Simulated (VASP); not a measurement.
# NaCl (Pm-3m) in VASP: settings compared, part 2 of 2

VASP 6.6.1. Earlier steps stand in the parts before.

## Step 4: Single point, PBE

INCAR reads:

```
PREC     = Accurate       # precision mode
ENCUT    = 500            # plane-wave cutoff, eV
EDIFF    = 1E-6           # SCF threshold, eV
ISMEAR   = 0              # smearing method
SIGMA    = 0.01           # smearing width, eV
LREAL    = F              # projectors in reciprocal space
LASPH    = T              # aspherical terms in the spheres
NELM     = 120            # most SCF steps
ALGO     = Normal         # electronic algorithm
ISIF     = 2              # what is computed and relaxed
LWAVE    = F              # write WAVECAR
LCHARG   = F              # write CHGCAR
GGA      = PE             # functional
NBANDS   = 14             # bands
GGA_COMPAT= F
```

KPOINTS reads:

```
Automatic mesh
0
Gamma
  6 6 6
```

POSCAR reads:

```
NaCl
1.0
    3.4595458397      0.0000000000      0.0000000000
    0.0000000000      3.4595458397      0.0000000000
    0.0000000000      0.0000000000      3.4595458397
Na Cl
1 1
Direct
    0.0000000000      0.0000000000      0.0000000000
    0.5000000000      0.5000000000      0.5000000000
```

Potentials or basis: VASP PAW PBE potentials, release 64 (Na_pv, Cl).

On the command line:

```bash
> cat potpaw_PBE.64/Na_pv/POTCAR potpaw_PBE.64/Cl/POTCAR > POTCAR
> mpirun -np 1 vasp_std > vasp.out
```

OUTCAR:

```text
PREC = Accurate
   ENCUT = 500
   EDIFF = 1E-6
   ISMEAR = 0
   LREAL = F
   LASPH = T
   NELM = 120
   ISIF = 2
   GGA = PE

 ion  position               nearest neighbor table
   1  0.000  0.000  0.000-
   2  0.500  0.500  0.500-

  LATTYP: Found a simple cubic cell.
 ALAT       =     3.4595458397

  Lattice vectors:

 A1 = (   3.4595458397,   0.0000000000,   0.0000000000)
 A2 = (   0.0000000000,   3.4595458397,   0.0000000000)
 A3 = (   0.0000000000,   0.0000000000,   3.4595458397)

Analysis of symmetry for initial positions (statically):
=====================================================================
 Subroutine PRICEL returns:
 Original cell was already a primitive cell.

 Routine SETGRP: Setting up the symmetry group for a
 simple cubic supercell.

 Subroutine GETGRP returns: Found 48 space group operations
 (whereof 48 operations were pure point group operations)
 out of a pool of 48 trial point group operations.

The static configuration has the point symmetry O_h .

Analysis of symmetry for dynamics (positions and initial velocities):
[... 167 lines left out ...]
      4     -12.8216      2.00000
      5       0.1645      2.00000
      6       0.1645      2.00000
      7       0.1645      2.00000
      8       4.7896      0.00000
      9       9.2240      0.00000
     10       9.2240      0.00000
     11      16.7241      0.00000
     12      16.7276      0.00000
     13      16.7288      0.00000
     14      16.7288      0.00000
[... 309 lines left out ...]
      1     -21.3837      2.00000
      2     -21.3837      2.00000
      3     -21.3837      2.00000
      4     -11.8381      2.00000
      5      -1.2733      2.00000
      6      -1.2733      2.00000
      7      -1.2733      2.00000
      8       7.8068      0.00000
      9       7.8068      0.00000
     10       7.8068      0.00000
     11      12.6316      0.00000
     12      16.9275      0.00000
     13      16.9275      0.00000
     14      16.9275      0.00000

------------------------ aborting loop because EDIFF is reached ----------------------------------------

  FORCE on cell =-STRESS in cart. coord.  units (eV):
  Direction    XX          YY          ZZ          XY          YZ          ZX
  --------------------------------------------------------------------------------------
  -------------------------------------------------------------------------------------
  Total        0.2795461      0.2795461      0.2795461      0.0000000      0.0000000     -0.0000000
  in kB       10.8169963     10.8169963     10.8169963      0.0000000      0.0000000     -0.0000000
  external PRESSURE =      10.8169963 kB  Pullay stress =       0.0000000 kB

 VOLUME and BASIS-vectors are now :
 -----------------------------------------------------------------------------
  energy-cutoff  :      500.00
  volume of cell :       41.41
      direct lattice vectors                 reciprocal lattice vectors
     3.459545840  0.000000000  0.000000000     0.289055282  0.000000000  0.000000000
     0.000000000  3.459545840  0.000000000     0.000000000  0.289055282  0.000000000
     0.000000000  0.000000000  3.459545840     0.000000000  0.000000000  0.289055282

 POSITION                                       TOTAL-FORCE (eV/Angst)
 -----------------------------------------------------------------------------------
      0.00000      0.00000      0.00000         0.000000      0.000000      0.000000
      1.72977      1.72977      1.72977         0.000000      0.000000      0.000000
 -----------------------------------------------------------------------------------
    total drift:                               -0.000000      0.000000      0.000000

  FREE ENERGIE OF THE ION-ELECTRON SYSTEM (eV)
  ---------------------------------------------------
  free  energy   TOTEN  =        -6.4623203583 eV

  energy  without entropy=       -6.4623203583  energy(sigma->0) =       -6.46232036
```

OSZICAR:

```text
N       E                     dE             d eps       ncg     rms          rms(c)
DAV:   1     0.985450440337E+02    0.98545E+02   -0.70269E+03   580   0.101E+03
DAV:   2     0.840141964528E+00   -0.97705E+02   -0.89360E+02   640   0.271E+02
DAV:   3    -0.659222651804E+01   -0.74324E+01   -0.73866E+01   716   0.700E+01
DAV:   4    -0.670799685695E+01   -0.11577E+00   -0.11573E+00   638   0.935E+00
DAV:   5    -0.671045138718E+01   -0.24545E-02   -0.24545E-02   746   0.139E+00    0.234E+00
DAV:   6    -0.649150005487E+01    0.21895E+00   -0.29422E-01   710   0.341E+00    0.167E+00
DAV:   7    -0.646236207232E+01    0.29138E-01   -0.90672E-02   780   0.183E+00    0.115E+00
DAV:   8    -0.646248804257E+01   -0.12597E-03   -0.10570E-02   572   0.936E-01    0.428E-01
DAV:   9    -0.646225329223E+01    0.23475E-03   -0.46328E-04   698   0.161E-01    0.187E-01
DAV:  10    -0.646232355474E+01   -0.70263E-04   -0.21362E-04   608   0.111E-01    0.317E-02
DAV:  11    -0.646232042409E+01    0.31306E-05   -0.97141E-06   716   0.283E-02    0.111E-02
DAV:  12    -0.646232035834E+01    0.65749E-07   -0.20759E-06   602   0.122E-02
   1 F= -.64623204E+01 E0= -.64623204E+01  d E =-.279212E-18
```

stdout:

```text
POSCAR found type information on POSCAR NaCl
 POSCAR found :  2 types and       2 ions
 scaLAPACK will be used
 LDA part: xc-table for (Slater+PW92), standard interpolation
 POSCAR, INCAR and KPOINTS ok, starting setup
 FFT: planning ... GRIDC
 FFT: planning ... GRID_SOFT
 FFT: planning ... GRID
 WAVECAR not read
 entering main loop
```

Run time: 4.2 s. Hardware: 1 thread of Intel Xeon 6975P-C (Granite Rapids), shared host; peak memory 0.15 GiB.

What came out:

- Free energy: -6.4623 eV
- Pressure: 1.1 GPa
- Band gap on the k mesh: 4.10 eV (least direct gap 4.63 eV)

A k mesh can miss the band edges.

## Step 5: Single point, r2SCAN

POSCAR is that of step 4.

INCAR.step1 reads:

```
SYSTEM = NaCl
  PREC = Accurate
  ENCUT = 550
  ISMEAR = 0
  SIGMA = 0.01
  LREAL = .False.
  LASPH = .True.
  NELM = 120
  NBANDS = 14
  GGA = PE
  ALGO = Normal
  EDIFF = 1E-5
  LWAVE = .True.
  LCHARG = .False.
  GGA_COMPAT = .False.
```

INCAR.step2 reads:

```
SYSTEM = NaCl
  PREC = Accurate
  ENCUT = 550
  EDIFF = 1E-6
  ISMEAR = 0
  SIGMA = 0.01
  LREAL = .False.
  LASPH = .True.
  NELM = 120
  ALGO = Normal
  ISIF = 2
  LWAVE = .False.
  LCHARG = .False.
  METAGGA = R2SCAN
  LMIXTAU = .True.
  NBANDS = 14
  ISTART = 1
  GGA_COMPAT = .False.
```

KPOINTS reads:

```
Automatic mesh
0
Gamma
  4 4 4
  0 0 0
```

On the command line:

```bash
> cat potpaw_PBE.64/Na_pv/POTCAR potpaw_PBE.64/Cl/POTCAR > POTCAR
> cp INCAR.step1 INCAR
> mpirun -np 1 vasp_std > vasp.out
> cp INCAR.step2 INCAR
> mpirun -np 1 vasp_std > vasp.out
```

Wall time 11 s (1 thread of Intel Xeon 6975P-C (Granite Rapids), shared host); peak memory 0.15 GiB.

Results (log left out):

```
Free energy            : -13.4586 eV
Pressure               : -0.2 GPa
Band gap on the k mesh : 4.95 eV (least direct gap 5.48 eV)
```

Levels at points of the mesh, in eV from the valence-band top:
| k point | band 4 | band 5 | band 6 | band 7 | band 8 | band 9 | band 10 | band 11 |
| --- | --- | --- | --- | --- | --- | --- | --- | --- |
| (0.00, 0.00, 0.00) | -14.09 | -0.54 | -0.54 | -0.54 | 4.95 | 9.13 | 9.13 | 16.80 |
| (0.50, 0.00, 0.00) | -13.69 | -3.13 | -0.29 | -0.29 | 7.82 | 9.79 | 11.24 | 12.72 |
| (0.50, 0.50, 0.00) | -13.39 | -2.44 | -2.44 | 0.00 | 6.23 | 10.73 | 12.19 | 12.19 |
| (0.50, 0.50, 0.50) | -13.08 | -2.02 | -2.02 | -2.02 | 7.75 | 7.75 | 7.75 | 13.28 |

Caveat: the k points lie up to 0.45 Å⁻¹ apart; the PAW data sets were made with another functional, which shifts forces and pressure a little. A k mesh can miss the band edges.

## Step 6: Single point, PBE

INCAR reads:

```
PREC = Accurate
ENCUT = 500
EDIFF = 1E-6
ISMEAR = 0
SIGMA = 0.01
LREAL = False
LASPH = True
NELM = 120
ALGO = Normal
ISIF = 2
LWAVE = False
LCHARG = False
GGA = PE
NBANDS = 14
GGA_COMPAT = False
```

KPOINTS reads:

```
Automatic mesh
0
Gamma
  8 8 8
```

POSCAR is that of step 5.

Potentials or basis: VASP PAW PBE potentials, release 64 (Na_pv, Cl).

On the command line:

```bash
> cat potpaw_PBE.64/Na_pv/POTCAR potpaw_PBE.64/Cl/POTCAR > POTCAR
> mpirun -np 1 vasp_std > vasp.out
```

Run time: 6.6 s. Hardware: 1 thread of Intel Xeon 6975P-C (Granite Rapids), shared host; peak memory 0.15 GiB.

It converged, with:

```
Free energy            : -6.4627 eV
Pressure               : 1.1 GPa
Band gap on the k mesh : 4.10 eV (least direct gap 4.63 eV)
```

Levels at points of the mesh, in eV from the valence-band top:
```tsv
k point	band 5	band 6	band 7	band 8	band 9	band 10
(0.00, 0.00, 0.00)	-0.52	-0.52	-0.52	4.10	8.54	8.54
(0.50, 0.00, 0.00)	-3.11	-0.27	-0.27	7.04	8.82	10.50
(0.50, 0.50, 0.00)	-2.39	-2.39	0.00	5.54	9.96	11.27
(0.50, 0.50, 0.50)	-1.96	-1.96	-1.96	7.12	7.12	7.12
```

A k mesh can miss the band edges.

## Step 7: Overview

```csv
level,potentials or basis,k mesh,cutoff (eV),gap on the mesh (eV),pressure (GPa)
LDA,"VASP PAW LDA potentials, release 64 (Na_pv, Cl)",2 × 2 × 2,500,3.48,2.1
PBE,"VASP PAW PBE potentials, release 64 (Na_pv, Cl)",4 × 4 × 4,500,4.10,1.2
PBE,"VASP PAW PBE potentials, release 64 (Na_pv, Cl)",6 × 6 × 6,500,4.10,1.1
r2SCAN,"VASP PAW PBE potentials, release 64 (Na_pv, Cl)",4 × 4 × 4,550,4.95,-0.2
PBE,"VASP PAW PBE potentials, release 64 (Na_pv, Cl)",8 × 8 × 8,500,4.10,1.1
```

Alike in all rows: task single point; no spin polarisation; cell as given; smearing gaussian 0.01 eV.

Caveats: some runs use coarse meshes; the PAW data sets were made with another functional, which shifts forces and pressure a little (at least some runs).

Absolute energies hang on the potentials; compare differences alone.
